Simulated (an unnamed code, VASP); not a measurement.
Yb3BP3 in VASP and in the unnamed code

```
Yb B P
1.0
     5.44476    0.00000    0.00000
     0.00000    5.44476    0.00000
     0.00000    0.00000    5.44476
Yb B P
3 1 3
Direct
  0.50000 0.50000 0.00000
  0.00000 0.50000 0.50000
  0.50000 0.00000 0.50000
  0.50000 0.50000 0.50000
  0.50000 0.00000 0.00000
  0.00000 0.50000 0.00000
  0.00000 0.00000 0.50000
```

Change from the starting cell: species swapped into the Ce3GaBr3 type (Pm-3m, No. 221).

Alike in both runs: functional PBE; k mesh 8 × 8 × 8; occupations gaussian, width 0.1 eV; no spin polarisation.

The unnamed code relaxed the structure, and its values are those at the end. VASP's run is a single point on that final structure, the one shown.

|  | VASP | unnamed code |
| --- | --- | --- |
| version | VASP 6.6.1 | unnamed code |
| potentials or method | VASP PAW PBE potentials, release 64 (Yb, B, P) | scalar-relativistic, plane waves, PAW |
| plane-wave cutoff (eV) | 520 | 420 |
| valence electrons in the cell | 90 | 90 |

The unnamed code gave:

- gap on the k mesh at the Fermi level (eV): none
- pressure (GPa): 0.0

Q: Which values does VASP return?

A: gap on the k mesh at the Fermi level (eV): none; pressure (GPa): -0.1.

A gap of «none» marks a metal or a gap that the smearing closes.

Neither program's run includes spin-orbit coupling.

How long it took:

- unnamed code: 96 s of wall time on 1 thread of an Arm Neoverse V2, started by `dft run input.yaml --threads 1 --pin off --max-ram 2048MiB --backend cpu --events-out ev --progress --plain --runs-dir out`.

Each time is that of a single run on a shared host, so it is rough. The unnamed code's time covers its whole relaxation, of 4 steps. The unnamed code was a development build. These times show the scale of the cost.
